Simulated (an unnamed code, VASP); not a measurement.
## NbH2 in VASP and in the unnamed code

```
Nb H
1.0
     0.00000    2.28456    2.28456
     2.28456    0.00000    2.28456
     2.28456    2.28456    0.00000
Nb H
1 2
Cartesian
  0.1428 -0.1428 -0.1428
  0.9995 1.2851 1.2851
  3.4268 3.4268 3.4268
```

Change from the starting cell: shortest bond scaled by 0.75, PAW files.

Alike in both runs: task electric field gradients; functional r2SCAN; k mesh 10 × 10 × 10; occupations fermi-dirac, width 0.05 eV; no spin polarisation.

```csv
,VASP,unnamed code
version,VASP 6.6.1,unnamed code
potentials or method,"VASP PAW PBE potentials, release 64 (Nb_sv, H)","PAW with the unnamed code's default frozen-core files, scalar-relativistic"
plane-wave cutoff (eV),520,500
valence electrons in the cell,15,15
```

```tsv
	VASP	unnamed code	unnamed code less VASP
pressure (GPa)	13.8	14.1	+0.27
traceless stress, the component that is largest in VASP (GPa)	-16.91	-16.84	+0.072
rms of the force components (eV/Å)	3.541	3.533	-0.0081
size of Vzz on the site where it differs most (V/Å²)	69.1	65.7	-3.34
```

VASP's potentials were made for PBE, not for r2SCAN. Atom by atom the forces differ by 0.008 eV/Å (rms over components).

Time and hardware:

|  | VASP | unnamed code |
| --- | --- | --- |
| wall time | not given | 7.2 s |
| run on | 1 core | 1 thread |
| processor | AMD EPYC 9R45 (Zen 5) | Intel Xeon Platinum 8488C (Sapphire Rapids) |
| launch command | `mpirun -np 1 vasp_std > vasp.out` | `dft run input.yaml --threads 1 --pin off --max-ram 3072MiB --backend cpu --events-out ev --progress --plain --runs-dir out` |

Each run was timed once on a shared host, so it is rough. A run may also have computed things that aren't shown. The unnamed code was a development build.
